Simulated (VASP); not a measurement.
Input of a VASP 6.6.1 run:

Contents of INCAR:

```
  PREC = Accurate
  ENCUT = 520
  EDIFF = 1E-6
  ISMEAR = -1
  SIGMA = 0.06122561905347299
  LREAL = False
  LASPH = True
  NELM = 60
  ALGO = Normal
  ISIF = 2
  LWAVE = False
  LCHARG = False
  GGA = PE
  NBANDS = 10
```

Contents of KPOINTS:

```
regular mesh
0
Gamma
  19 19 19
```

Contents of POSCAR:

```
Fe
1.0
   -1.3797434168      1.3797434168      1.3797434168
    1.3797434168     -1.3797434168      1.3797434168
    1.3797434168      1.3797434168     -1.3797434168
Fe
1
Direct
    0.0000000000      0.0000000000      0.0000000000
```

Potentials or basis: VASP PAW PBE potentials, release 64 (Fe).

Launch:

```console
$ cat potpaw_PBE.64/Fe/POTCAR > POTCAR
$ mpirun -np 1 vasp_std > vasp.out
```

Predict the band gap on the k mesh.

zero (band 4 reaches 7.69 eV, above the bottom of band 5 at 5.58 eV).

What does it give for the pressure?

-0.6 GPa.

Caveat: the run has no spin polarisation. Spin polarisation is off, so any magnetic state and its effect on volume and gap are missing.

The PBE single point behind this took 24 s of wall time on one MPI rank of Intel Xeon Platinum 8259CL (Skylake/Cascade Lake). The host was shared, so the time is rough.
